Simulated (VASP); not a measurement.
# Hf2S (C2/c) in VASP: single point with PBEsol

Aim: the single point of Hf2S with PBEsol.

Everything below comes from runs of VASP 6.6.1. Logs are shortened: lines on timing, memory, paths and dates and some standing lists are left out, and cuts for length are marked.

## (1) The cell of the first run

The structure is monoclinic, space group C2/c (No. 15). The conventional cell has a = 3.347 Å, b = 5.796 Å, c = 11.666 Å, α = 90.00°, β = 90.86°, γ = 90.00°. Hf (site symmetry 1) has 3 S at 2.58 to 2.61 Å and 10 Hf at 3.03 to 3.47 Å within 3.5 Å. Within 3.4 Å of S (site symmetry 2) lie 6 Hf at 2.58 to 2.61 Å and 6 S at 3.35 Å.

## (2) Single point, PBEsol (shear of c along a, cell held: +1.5 %, then relaxed in part)

INCAR

```
  PREC = Accurate
  ENCUT = 520
  EDIFF = 1E-7
  ISMEAR = 0
  SIGMA = 0.1
  LREAL = F
  LASPH = T
  NELM = 60
  ALGO = Normal
  ISIF = 2
  LWAVE = F
  LCHARG = F
  GGA = PS
  NBANDS = 35
```

KPOINTS

```
regular mesh
0
Gamma
  12 12 4
```

POSCAR

```
Hf2S
1.0
    3.3465310240      0.0000000000      0.0000000000
   -1.6732655120      2.8981808813      0.0000000000
    0.1749635377      0.0000000000     11.6642358468
Hf S
4 2
Direct
    0.6649458217      0.3328176565      0.8986075347
    0.3321281652      0.6671823435      0.3986075347
    0.6678718348      0.3328176565      0.6013924653
    0.3350541783      0.6671823435      0.1013924653
   -0.0003053068     -0.0006106136      0.7500000000
    0.0003053068      0.0006106136      0.2500000000
```

Potentials or basis: VASP PAW PBE potentials, release 64 (Hf_pv, S).

Started as:

```console
> cat potpaw_PBE.64/Hf_pv/POTCAR potpaw_PBE.64/S/POTCAR > POTCAR
> mpirun -np 1 vasp_std > vasp.out
```

OUTCAR:

```text
PREC = Accurate
   ENCUT = 520
   EDIFF = 1E-7
   ISMEAR = 0
   LREAL = F
   LASPH = T
   NELM = 60
   ISIF = 2
   GGA = PS

 ion  position               nearest neighbor table
   1  0.665  0.333  0.899-   5 2.58   5 2.60   5 2.61   4 3.03   4 3.05   4 3.08   3 3.47
   2  0.332  0.667  0.399-   6 2.58   6 2.60   6 2.61   3 3.03   3 3.05   3 3.08   4 3.47
   3  0.668  0.333  0.601-   5 2.58   5 2.60   5 2.61   2 3.03   2 3.05   2 3.08   1 3.47
   4  0.335  0.667  0.101-   6 2.58   6 2.60   6 2.61   1 3.03   1 3.05   1 3.08   2 3.47
   5  1.000  0.999  0.750-   1 2.58   3 2.58   3 2.60   1 2.60   3 2.61   1 2.61
   6  0.000  0.001  0.250-   4 2.58   2 2.58   2 2.60   4 2.60   2 2.61   4 2.61

  LATTYP: Found a base centered monoclinic cell.
 ALAT       =     3.3465310240
 B/A-ratio  =     1.7320508075
 C/A-ratio  =     3.4858627982
 COS(beta)  =    -0.0149983128

  Lattice vectors:

 A1 = (  -1.6732655120,   2.8981808813,   0.0000000000)
 A2 = (  -1.6732655120,  -2.8981808813,   0.0000000000)
 A3 = (   0.1749635377,   0.0000000000,  11.6642358468)

Analysis of symmetry for initial positions (statically):
=====================================================================
 Subroutine PRICEL returns:
 Original cell was already a primitive cell.

 Routine SETGRP: Setting up the symmetry group for a
 base centered monoclinic supercell.

 Subroutine GETGRP returns: Found  4 space group operations
 (whereof  2 operations were pure point group operations)
 out of a pool of  4 trial point group operations.

The static configuration has the point symmetry S_2 .
 The point group associated with its full space group is C_2h.

Analysis of symmetry for dynamics (positions and initial velocities):
=====================================================================
 Subroutine PRICEL returns:
 Original cell was already a primitive cell.

 Routine SETGRP: Setting up the symmetry group for a
 base centered monoclinic supercell.

 Subroutine GETGRP returns: Found  4 space group operations
 (whereof  2 operations were pure point group operations)
 out of a pool of  4 trial point group operations.

The dynamic configuration has the point symmetry S_2 .
 The point group associated with its full space group is C_2h.

 Subroutine INISYM returns: Found  4 space group operations
 (whereof  2 operations are pure point group operations),
 and found     1 'primitive' translations

----------------------------------------------------------------------------------------

                                     Primitive cell

  volume of cell :     113.1297

  direct lattice vectors                    reciprocal lattice vectors
     3.346531024  0.000000000  0.000000000     0.298816892  0.172522013 -0.004482253
    -1.673265512  2.898180881  0.000000000     0.000000000  0.345044026  0.000000000
     0.174963538  0.000000000 11.664235847     0.000000000  0.000000000  0.085732149

  length of vectors
     3.346531024  3.346531024 11.665548000     0.345073138  0.345044026  0.085732149

  position of ions in fractional coordinates (direct lattice)
     0.664945822  0.332817656  0.898607535
     0.332128165  0.667182344  0.398607535
     0.667871835  0.332817656  0.601392465
     0.335054178  0.667182344  0.101392465
     0.999694693  0.999389386  0.750000000
     0.000305307  0.000610614  0.250000000

  ion indices of the primitive-cell ions
   primitive index   ion index
                 1           1
                 2           2
                 3           3
                 4           4
                 5           5
                 6           6

----------------------------------------------------------------------------------------

 KPOINTS: regular mesh

Automatic generation of k-mesh.
 Grid dimensions read from file:
 generate k-points for:   12   12    4

 Generating k-lattice:

  Cartesian coordinates                     Fractional coordinates (reciprocal lattice)
     0.024901408  0.014376834 -0.000373521     0.083333333 -0.000000000  0.000000000
     0.000000000  0.028753669  0.000000000     0.000000000  0.083333333  0.000000000
     0.000000000  0.000000000  0.021433037     0.000000000  0.000000000  0.250000000

  Length of vectors
     0.028756095  0.028753669  0.021433037

  Shift w.r.t. Gamma in fractional coordinates (k-lattice)
     0.000000000  0.000000000  0.000000000

 Subroutine IBZKPT returns following result:
 ===========================================

 Found    164 irreducible k-points:

 Following reciprocal coordinates:
            Coordinates               Weight
  0.000000  0.000000  0.000000      1.000000
  0.083333  0.000000  0.000000      4.000000
  0.166667  0.000000  0.000000      4.000000
  0.250000  0.000000  0.000000      4.000000
  0.333333  0.000000  0.000000      4.000000
  0.416667  0.000000  0.000000      4.000000
[... 16 lines left out ...]
  0.333333  0.166667  0.000000      4.000000
  0.416667  0.166667  0.000000      4.000000
 [... further k-points ...]
   k-points           NKPTS =    164   k-points in BZ     NKDIM =    164   number of bands    NBANDS=     35
   number of dos      NEDOS =    301   number of ions     NIONS =      6
   total plane-waves  NPLWV =  70560
   dimension x,y,z NGX =    28 NGY =   28 NGZ =   90
   dimension x,y,z NGXF=    56 NGYF=   56 NGZF=  180
   ions per type =               4   2
   NGX,Y,Z   is equivalent  to a cutoff of  13.91, 13.91, 12.83 a.u.
   NGXF,Y,Z  is equivalent  to a cutoff of  27.82, 27.82, 25.65 a.u.
 SYSTEM =  unknown system
   PREC   = accura    normal or accurate (medium, high low for compatibility)
   ISTART =      0    job   : 0-new  1-cont  2-samecut
   ICHARG =      2    charge: 1-file 2-atom 10-const
   ISPIN  =      1    spin polarized calculation?
   LNONCOLLINEAR =      F non collinear calculations
   LSORBIT =      F    spin-orbit coupling
   LASPH  =      T    aspherical Exc in radial PAW
   ENCUT  =  520.0 eV  38.22 Ry    6.18 a.u.   6.22  6.22 21.69*2*pi/ulx,y,z
   NELM   =     60;   NELMIN=  2; NELMDL= -5     # of ELM steps
   EDIFF  = 0.1E-06   stopping-criterion for ELM
   LREAL  =      F    real-space projection
   EDIFFG = 0.1E-05   stopping-criterion for IOM
   NSW    =      0    number of steps for IOM
   IBRION =     -1    ionic relax: 0-MD 1-quasi-New 2-CG
   NFREE  =      0    steps in history (QN), initial steepest desc. (CG)
   ISIF   =      2    stress and relaxation
   ISYM   =      2    0-nonsym 1-usesym 2-fastsym
   POTIM  = 0.5000    time-step for ionic-motion
   TEBEG  =    0.0;   TEEND  =   0.0 temperature during run
   PSTRESS=    0.0 pullay stress
   NELECT =      52.0000    total number of electrons
   NUPDOWN=      -1.0000    fix difference up-down
   EMIN   =  10.00;   EMAX   =-10.00  energy-range for DOS
   EFERMI =   0.00;   METHOD = LEGACY
   ISMEAR =     0;   SIGMA  =   0.10  broadening in eV -4-tet -1-fermi 0-gaus
   EFERMI_NEDOS =   21; number of points for ismear=-14 and -15
   IALGO  =     38    algorithm
   IMIX   =      4    mixing-type and parameters
     AMIX     =   0.40;   BMIX     =  1.00
     AMIX_MAG =   1.60;   BMIX_MAG =  1.00
  volume/ion in A,a.u.               =      18.85       127.24
  Fermi-wavevector in a.u.,A,eV,Ry     =   1.263428  2.387532 21.718294  1.596250
  Thomas-Fermi vector in A             =   2.396785
   LORBIT       =      0    0 simple, 1 ext, 2 COOP (PROOUT), +10 PAW based schemes
   GGA     = PS    functional components
   LHFCALC =     F    Hartree Fock is set to
   AEXX    =    0.0000 exact exchange contribution
   IVDW    =     0    specifies the selected vdW correction
   LEPSILON=     F    determine dielectric tensor
   LRPA    =     F    only Hartree local field effects (RPA)
 non-spin polarized calculation
 Gauss-broadening in eV      SIGMA  =   0.10
  energy-cutoff  :      520.00
  volume of cell :      113.13
 maximum number of plane-waves:      3063
 NGX is ok and might be reduce to    28
   NGX = 13   NGY = 13   NGZ = 43

 number of electron      52.0000004 magnetization

 Free energy of the ion-electron system (eV)
  ---------------------------------------------------
  ext. energy  EPLUGINS =         0.00000000
  ---------------------------------------------------
  free energy    TOTEN  =       -57.45168895 eV

  energy without entropy =      -57.43734270  energy(sigma->0) =      -57.44451582

 E-fermi :   6.4449     XC(G=0): -11.6083

 val. band max:        6.4350233446   @ k =   0.2500   0.0833   0.0000
 cond. band min:       6.4484242144   @ k =   0.3333   0.2500   0.0000
 fundamental gap:      0.0134008698
 Fermi energy:         6.4449210338

 k-point     1 :       0.0000    0.0000    0.0000
  band No.  band energies     occupation
      1     -24.7493      2.00000
      2     -24.6135      2.00000
      3     -24.2889      2.00000
      4     -24.1798      2.00000
      5     -24.1792      2.00000
      6     -24.1658      2.00000
[... 27 lines left out ...]
     34       9.0466      0.00000
     35       9.4202      0.00000

 k-point     2 :       0.0833    0.0000    0.0000
  band No.  band energies     occupation
      1     -24.7385      2.00000
      2     -24.6055      2.00000
      3     -24.3140      2.00000
      4     -24.2196      2.00000
      5     -24.1876      2.00000
      6     -24.1806      2.00000
[... 27 lines left out ...]
     34       9.0376      0.00000
     35       9.1715      0.00000

 k-point     3 :       0.1667    0.0000    0.0000
  band No.  band energies     occupation
      1     -24.7092      2.00000
      2     -24.5847      2.00000
      3     -24.3808      2.00000
      4     -24.3079      2.00000
      5     -24.2102      2.00000
      6     -24.1999      2.00000
[... 27 lines left out ...]
     34       9.0293      0.00000
     35       9.0915      0.00000
[... 723 lines left out ...]
 k-point    23 :       0.3333    0.1667    0.0000
  band No.  band energies     occupation
      1     -24.6237      2.00000
      2     -24.5949      2.00000
      3     -24.5632      2.00000
      4     -24.5371      2.00000
      5     -24.4163      2.00000
      6     -24.3688      2.00000
[... 27 lines left out ...]
     34      10.4283      0.00000
     35      10.8764      0.00000

 k-point    24 :       0.4167    0.1667    0.0000
  band No.  band energies     occupation
      1     -24.6202      2.00000
      2     -24.6162      2.00000
      3     -24.5731      2.00000
      4     -24.5513      2.00000
      5     -24.4087      2.00000
      6     -24.3701      2.00000
[... 27 lines left out ...]
     34      10.6064      0.00000
     35      10.8907      0.00000

 [... further k-points ...]

------------------------ aborting loop because EDIFF is reached ----------------------------------------

  FORCE on cell =-STRESS in cart. coord.  units (eV):
  Direction    XX          YY          ZZ          XY          YZ          ZX
  --------------------------------------------------------------------------------------
  -------------------------------------------------------------------------------------
  Total       -0.3350313     -0.2943489     -0.2583350      0.0000000      0.0000000     -1.1108282
  in kB       -4.7448162     -4.1686594     -3.6586184      0.0000000      0.0000000    -15.7318873
  external PRESSURE =      -4.1906980 kB  Pullay stress =       0.0000000 kB

 VOLUME and BASIS-vectors are now :
 -----------------------------------------------------------------------------
  energy-cutoff  :      520.00
  volume of cell :      113.13
      direct lattice vectors                 reciprocal lattice vectors
     3.346531024  0.000000000  0.000000000     0.298816892  0.172522013 -0.004482253
    -1.673265512  2.898180881  0.000000000     0.000000000  0.345044026  0.000000000
     0.174963538  0.000000000 11.664235847     0.000000000  0.000000000  0.085732149

 POSITION                                       TOTAL-FORCE (eV/Angst)
 -----------------------------------------------------------------------------------
      1.82559      0.96457     10.48157        -0.004101      0.002262     -0.006516
      0.06485      1.93362      4.64945        -0.004101     -0.002262     -0.006516
      1.78338      0.96457      7.01478         0.004101      0.002262      0.006516
      0.02264      1.93362      1.18267         0.004101     -0.002262      0.006516
      1.80449      2.89641      8.74818         0.000000      0.001080     -0.000000
      0.04374      0.00177      2.91606        -0.000000     -0.001080      0.000000
 -----------------------------------------------------------------------------------
    total drift:                                0.000000      0.000000      0.000000

  FREE ENERGIE OF THE ION-ELECTRON SYSTEM (eV)
  ---------------------------------------------------
  free  energy   TOTEN  =       -57.4516889503 eV

  energy  without entropy=      -57.4373426997  energy(sigma->0) =      -57.44451582
```

It took 5.8 min on 1 thread of Intel Xeon 6975P-C (Granite Rapids), shared host; peak memory 0.6 GiB.

What came out:

```yaml
Free_energy: -57.4517 eV
Pressure: -0.4 GPa
Largest_force: 0.008 eV/Å
Band_gap_on_the_k_mesh: zero (bands 26 and 27 overlap by 1.03 eV)
```

Forces in eV/Å, atoms in the order of the input:
```
Hf  -0.004  0.002 -0.007
Hf  -0.004 -0.002 -0.007
Hf   0.004  0.002  0.007
Hf   0.004 -0.002  0.007
S    0.000  0.001  0.000
S    0.000 -0.001  0.000
```

Levels at points of the mesh, in eV from the Fermi level:
| k point | band 23 | band 24 | band 25 | band 26 | band 27 | band 28 | band 29 | band 30 |
| --- | --- | --- | --- | --- | --- | --- | --- | --- |
| (0.00, 0.00, 0.00) | -1.52 | -0.14 | -0.04 | 0.48 | 0.48 | 0.56 | 0.56 | 0.84 |
| (0.50, 0.00, 0.00) | -1.75 | -1.31 | -1.19 | -0.71 | -0.55 | 0.90 | 1.00 | 2.65 |
| (0.00, 0.50, 0.00) | -1.75 | -1.31 | -1.19 | -0.71 | -0.56 | 0.90 | 0.99 | 2.65 |
| (0.00, 0.00, 0.50) | -1.16 | -1.16 | 0.41 | 0.41 | 0.41 | 0.41 | 1.42 | 1.42 |
| (0.50, 0.00, 0.50) | -1.77 | -1.75 | -1.00 | -0.93 | 0.26 | 0.35 | 1.45 | 1.49 |
| (0.00, 0.50, 0.50) | -1.76 | -1.76 | -0.96 | -0.96 | 0.30 | 0.30 | 1.47 | 1.47 |

Caveat: the cell differs from its parent crystal (shear of c along a, cell held: +1.5 %, then relaxed in part); the PAW data sets were made with another functional, which shifts forces and pressure a little; spin-orbit coupling is left out, which moves the levels of the heavy elements.
